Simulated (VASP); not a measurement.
# RuF2 (P-3m1) in VASP: a series of runs, part 2 of 2

VASP 6.6.1. Earlier steps stand in the parts before.

### 3 Relaxation of shape and atoms at fixed volume, PBEsol (12.63 Å³/atom)

This run uses another cell than the first one, of 12.63 Å³/atom.

File INCAR:

```
  PREC = Accurate
  ENCUT = 600
  EDIFF = 1E-6
  ISMEAR = 0
  SIGMA = 0.05
  LREAL = F
  LASPH = T
  NELM = 60
  ALGO = Normal
  ISIF = 4
  LWAVE = F
  LCHARG = F
  GGA = PS
  IBRION = 2
  NSW = 60
  EDIFFG = -0.01
```

File KPOINTS:

```
regular mesh
0
Gamma
  12 12 8
```

File POSCAR:

```
RuF2
1.0
    3.1980164978      0.0000000000      0.0000000000
   -1.5990082489      2.7695635288      0.0000000000
    0.0000000000      0.0000000000      4.2767290988
Ru F
1 2
Direct
    0.0000000000      0.0000000000      0.0000000000
    0.3333333333      0.6666666667      0.2223063709
    0.6666666667      0.3333333333      0.7776936291
```

Potentials or basis: VASP PAW PBE potentials, release 64 (Ru_pv, F).

On the command line:

```console
$ cat potpaw_PBE.64/Ru_pv/POTCAR potpaw_PBE.64/F/POTCAR > POTCAR
$ mpirun -np 1 vasp_std > vasp.out
```

OUTCAR:

```text
PREC = Accurate
   ENCUT = 600
   EDIFF = 1E-6
   ISMEAR = 0
   LREAL = F
   LASPH = T
   NELM = 60
   ISIF = 4
   GGA = PS
   IBRION = 2
   NSW = 60
   EDIFFG = -0.01

 ion  position               nearest neighbor table
   1  0.000  0.000  0.000-   2 2.08   3 2.08   2 2.08   3 2.08   3 2.08   2 2.08
   2  0.333  0.667  0.222-   1 2.08   1 2.08   1 2.08
   3  0.667  0.333  0.778-   1 2.08   1 2.08   1 2.08

  LATTYP: Found a hexagonal cell.
 ALAT       =     3.1980164978
 C/A-ratio  =     1.3373067655

  Lattice vectors:

 A1 = (   3.1980164978,   0.0000000000,   0.0000000000)
 A2 = (  -1.5990082489,   2.7695635288,   0.0000000000)
 A3 = (   0.0000000000,   0.0000000000,   4.2767290988)

Analysis of symmetry for initial positions (statically):
=====================================================================
 Subroutine PRICEL returns:
 Original cell was already a primitive cell.

 Routine SETGRP: Setting up the symmetry group for a
 hexagonal supercell.

 Subroutine GETGRP returns: Found 12 space group operations
 (whereof 12 operations were pure point group operations)
 out of a pool of 24 trial point group operations.

The static configuration has the point symmetry D_3d.

Analysis of symmetry for dynamics (positions and initial velocities):
=====================================================================
 Subroutine PRICEL returns:
 Original cell was already a primitive cell.

 Routine SETGRP: Setting up the symmetry group for a
 hexagonal supercell.

 Subroutine GETGRP returns: Found 12 space group operations
 (whereof 12 operations were pure point group operations)
 out of a pool of 24 trial point group operations.

The dynamic configuration has the point symmetry D_3d.

 Subroutine INISYM returns: Found 12 space group operations
 (whereof 12 operations are pure point group operations),
 and found     1 'primitive' translations
[... 124 lines left out ...]
   AEXX    =    0.0000 exact exchange contribution
   IVDW    =     0    specifies the selected vdW correction
   LEPSILON=     F    determine dielectric tensor
   LRPA    =     F    only Hartree local field effects (RPA)
 conjugate gradient relaxation of ions
 non-spin polarized calculation
 Gauss-broadening in eV      SIGMA  =   0.05
  energy-cutoff  :      600.00
  volume of cell :       37.88
 maximum number of plane-waves:      1285
 NGX is ok and might be reduce to    28

--------------------------------------- Ionic step        1  -------------------------------------------

 number of electron      28.0000007 magnetization

 Free energy of the ion-electron system (eV)
  ---------------------------------------------------
  ext. energy  EPLUGINS =         0.00000000
  ---------------------------------------------------
  free energy    TOTEN  =       -16.31664376 eV

  energy without entropy =      -16.31664376  energy(sigma->0) =      -16.31664376

------------------------ aborting loop because EDIFF is reached ----------------------------------------

  FORCE on cell =-STRESS in cart. coord.  units (eV):
  Direction    XX          YY          ZZ          XY          YZ          ZX
  --------------------------------------------------------------------------------------
  -------------------------------------------------------------------------------------
  Total        0.9275681      0.9275681      0.3358303      0.0000000     -0.0000000      0.0000000
  in kB       39.2330984     39.2330984     14.2045259      0.0000000     -0.0000000      0.0000000
  external PRESSURE =      30.8902409 kB  Pullay stress =       0.0000000 kB
[... 172 lines left out ...]
--------------------------------------- Ionic step        6  -------------------------------------------

 number of electron      27.9999992 magnetization

 Free energy of the ion-electron system (eV)
  ---------------------------------------------------
  ext. energy  EPLUGINS =         0.00000000
  ---------------------------------------------------
  free energy    TOTEN  =       -16.32665769 eV

  energy without entropy =      -16.32665769  energy(sigma->0) =      -16.32665769

 E-fermi :   5.4910     XC(G=0): -10.9554

 val. band max:        5.2710222979   @ k =   0.0000   0.0000   0.5000
 cond. band min:       5.7221433316   @ k =   0.0000   0.4167   0.3750
 fundamental gap:      0.4511210337
 Fermi energy:         5.4910013302

 k-point     1 :       0.0000    0.0000    0.0000
  band No.  band energies     occupation
      1     -37.4939      2.00000
      2     -37.4939      2.00000
      3     -37.1339      2.00000
      4     -20.7770      2.00000
      5     -19.8349      2.00000
      6      -3.4679      2.00000
[... 481 lines left out ...]
      5     -19.9347      2.00000
      6      -3.3734      2.00000
[... 10 lines left out ...]
     17       8.0792      0.00000
     18      13.3120      0.00000

 [... further k-points ...]

------------------------ aborting loop because EDIFF is reached ----------------------------------------

  FORCE on cell =-STRESS in cart. coord.  units (eV):
  Direction    XX          YY          ZZ          XY          YZ          ZX
  --------------------------------------------------------------------------------------
  -------------------------------------------------------------------------------------
  Total       -0.0702311     -0.0702311     -0.0682569      0.0000000      0.0000000      0.0000000
  in kB       -2.9705442     -2.9705442     -2.8870435      0.0000000      0.0000000      0.0000000
  external PRESSURE =      -2.9427106 kB  Pullay stress =       0.0000000 kB
[... 18 lines left out ...]
  FREE ENERGIE OF THE ION-ELECTRON SYSTEM (eV)
  ---------------------------------------------------
  free  energy   TOTEN  =       -16.3266576910 eV

  energy  without entropy=      -16.3266576910  energy(sigma->0) =      -16.32665769

 reached required accuracy - stopping structural energy minimisation
```

OSZICAR:

```text
N       E                     dE             d eps       ncg     rms          rms(c)
DAV:   1     0.287153983528E+03    0.28715E+03   -0.18523E+04  4716   0.176E+03
[... 46 lines left out ...]
       N       E                     dE             d eps       ncg     rms          rms(c)
DAV:   1    -0.163349976826E+02   -0.85783E-02   -0.50955E-01  4748   0.667E+00    0.672E-01
DAV:   2    -0.163277299631E+02    0.72677E-02   -0.25485E-02  4766   0.105E+00    0.236E-01
DAV:   3    -0.163267992883E+02    0.93067E-03   -0.22787E-03  5968   0.321E-01    0.135E-01
DAV:   4    -0.163266848659E+02    0.11442E-03   -0.13239E-04  5254   0.108E-01    0.676E-02
DAV:   5    -0.163266569714E+02    0.27894E-04   -0.67719E-05  5948   0.817E-02    0.195E-02
DAV:   6    -0.163266576910E+02   -0.71956E-06   -0.38428E-06  4712   0.191E-02
   6 F= -.16326658E+02 E0= -.16326658E+02  d E =-.441170E-03
```

Wall time 2.2 min (1 thread of Intel Xeon 6975P-C (Granite Rapids), shared host); peak memory 0.25 GiB.

Results:

```yaml
Free_energy: -16.3267 eV
Energy_gained_by_relaxing: 3.3 meV/atom
Ionic_steps: 6
Pressure_after_relaxing: -0.3 GPa
Band_gap_on_the_k_mesh: 0.45 eV (least direct gap 0.87 eV)
```

Step by step:
```
step  energy change (eV)  largest force (eV/Å)  pressure (GPa)  volume (Å³)
   1              0.0000                0.2306            3.09        37.88
   2             -0.0068                0.1095            1.56        37.88
   3             -0.0096                0.0355           -0.27        37.88
   4             -0.0096                0.0288           -0.19        37.88
   5             -0.0098                0.0214           -0.22        37.88
   6             -0.0100                0.0004           -0.29        37.88
```

Final structure:
```
CELL_PARAMETERS angstrom
3.22943 0.00000 0.00000
-1.61472 2.79677 0.00000
0.00000 0.00000 4.19392
ATOMIC_POSITIONS crystal
Ru 0.00000 0.00000 0.00000
F 0.33333 0.66667 0.22675
F 0.66667 0.33333 0.77325
```

Levels at points of the mesh, in eV from the valence-band top:
| k point | band 12 | band 13 | band 14 | band 15 | band 16 | band 17 |
| --- | --- | --- | --- | --- | --- | --- |
| (0.00, 0.00, 0.00) | -1.18 | -1.18 | -0.27 | 1.52 | 1.52 | 1.64 |
| (0.50, 0.00, 0.00) | -1.29 | -0.77 | -0.44 | 0.62 | 1.55 | 6.75 |
| (0.00, 0.00, 0.50) | -1.25 | -1.25 | 0.00 | 1.61 | 1.61 | 3.92 |
| (0.50, 0.00, 0.50) | -1.03 | -0.48 | -0.46 | 0.51 | 1.52 | 7.06 |

Caveat: the PAW data sets were made with another functional, which shifts forces and pressure a little. A k mesh can miss the band edges.

### 4 Relaxation of cell and atoms, PBEsol

This run uses another cell than the first one, of 12.88 Å³/atom.

File INCAR:

```
  PREC = Accurate
  ENCUT = 600
  EDIFF = 1E-6
  ISMEAR = 0
  SIGMA = 0.05
  LREAL = F
  LASPH = T
  NELM = 100
  ALGO = Normal
  ISIF = 3
  LWAVE = F
  LCHARG = F
  GGA = PS
  IBRION = 2
  NSW = 50
  EDIFFG = -0.01
```

KPOINTS is that of step 3.

File POSCAR:

```
RuF2
1.0
    3.2196253730      0.0000000000      0.0000000000
   -1.6098126865      2.7882773636      0.0000000000
    0.0000000000      0.0000000000      4.3056267936
Ru F
1 2
Direct
    0.0000000000      0.0000000000      0.0000000000
    0.3333333333      0.6666666667      0.2223063709
    0.6666666667      0.3333333333      0.7776936291
```

On the command line:

```console
$ cat potpaw_PBE.64/Ru_pv/POTCAR potpaw_PBE.64/F/POTCAR > POTCAR
$ mpirun -np 1 vasp_std > vasp.out
```

Wall time 3.6 min (1 thread of Intel Xeon 6975P-C (Granite Rapids), shared host); peak memory 0.26 GiB.

Results (log left out):

```
Free energy                           : -16.3296 eV
Relaxed volume                        : 12.37 Å³/atom
Relaxed cell                          : a = 3.233 Å, b = 3.233 Å, c = 4.099 Å, α = 90.00°, β = 90.00°, γ = 120.00°
Space group after relaxing (to 0.1 Å) : P-3m1 (No. 164)
Energy gained by relaxing             : 1.0 meV/atom
Ionic steps                           : 11
Pressure after relaxing               : 0.0 GPa
Largest force after relaxing          : 0.009 eV/Å
Band gap on the k mesh                : 0.40 eV (least direct gap 0.83 eV)
```

Forces on the atoms (eV/Å):
```
Ru   0.000  0.000  0.000
F    0.000  0.000  0.009
F    0.000  0.000 -0.009
```

Stress tensor (GPa, compression positive):
```
-0.11  0.00  0.00
 0.00 -0.11  0.00
 0.00  0.00  0.09
```

Step by step:
| step | energy change (eV) | largest force (eV/Å) | pressure (GPa) | volume (Å³) |
| --- | --- | --- | --- | --- |
| 1 | 0.0000 | 0.0334 | 0.12 | 38.65 |
| 2 | -0.0002 | 0.0020 | -0.32 | 38.71 |
| 3 | -0.0002 | 0.0033 | -0.30 | 38.70 |
| 4 | -0.0004 | 0.0047 | -0.35 | 38.65 |
| 5 | -0.0009 | 0.0088 | -0.24 | 38.49 |
| 6 | -0.0018 | 0.0175 | -0.14 | 38.16 |
| 7 | -0.0028 | 0.0346 | 0.08 | 37.50 |
| 8 | -0.0029 | 0.0405 | 0.20 | 37.24 |
| 9 | -0.0028 | 0.0142 | -0.45 | 37.17 |
| 10 | -0.0030 | 0.0152 | -0.13 | 37.21 |
| 11 | -0.0031 | 0.0086 | -0.04 | 37.11 |

Final structure:
```
Ru F
1.0
     3.23349    0.00000    0.00000
    -1.61675    2.80029    0.00000
     0.00000    0.00000    4.09881
Ru F
1 2
Direct
  0.00000 0.00000 0.00000
  0.33333 0.66667 0.23028
  0.66667 0.33333 0.76972
```

Levels at points of the mesh, in eV from the valence-band top:
| k point | band 10 | band 11 | band 12 | band 13 | band 14 | band 15 | band 16 | band 17 | band 18 |
| --- | --- | --- | --- | --- | --- | --- | --- | --- | --- |
| (0.00, 0.00, 0.00) | -6.50 | -5.75 | -1.21 | -1.21 | -0.33 | 1.49 | 1.49 | 1.63 | 7.36 |
| (0.50, 0.00, 0.00) | -7.07 | -6.81 | -1.34 | -0.85 | -0.49 | 0.57 | 1.52 | 6.74 | 7.58 |
| (0.00, 0.00, 0.50) | -6.63 | -6.63 | -1.29 | -1.29 | 0.00 | 1.60 | 1.60 | 4.05 | 4.54 |
| (0.50, 0.00, 0.50) | -6.75 | -6.13 | -1.03 | -0.52 | -0.50 | 0.45 | 1.48 | 7.00 | 8.49 |

Caveat: the PAW data sets were made with another functional, which shifts forces and pressure a little. A k mesh can miss the band edges.

### 5 The runs side by side

```tsv
task	cell	gap on the mesh (eV)	pressure (GPa)	relaxed volume (Å³/atom)
relaxation of shape and atoms at fixed volume	relaxed from a = 3.198, b = 3.198, c = 4.188 Å, angles 90.0, 90.0, 120.0°, 3 atoms, atomic positions A	0.41	0.1	12.37
relaxation of shape and atoms at fixed volume	relaxed from a = 3.198, b = 3.198, c = 4.277 Å, angles 90.0, 90.0, 120.0°, 3 atoms, atomic positions B	0.45	-0.3	12.63
relaxation of cell and atoms	relaxed from a = 3.220, b = 3.220, c = 4.306 Å, angles 90.0, 90.0, 120.0°, 3 atoms, atomic positions B	0.40	0.0	12.37
```

Alike in all rows: level PBEsol; potentials or basis VASP PAW PBE potentials, release 64 (Ru_pv, F); no spin polarisation; k mesh 12 × 12 × 8; cutoff (eV) 600; smearing gaussian 0.05 eV.

Caveats: the PAW data sets were made with another functional, which shifts forces and pressure a little.

Total energies depend on the potentials used, so only differences within one code and one set of settings carry meaning.
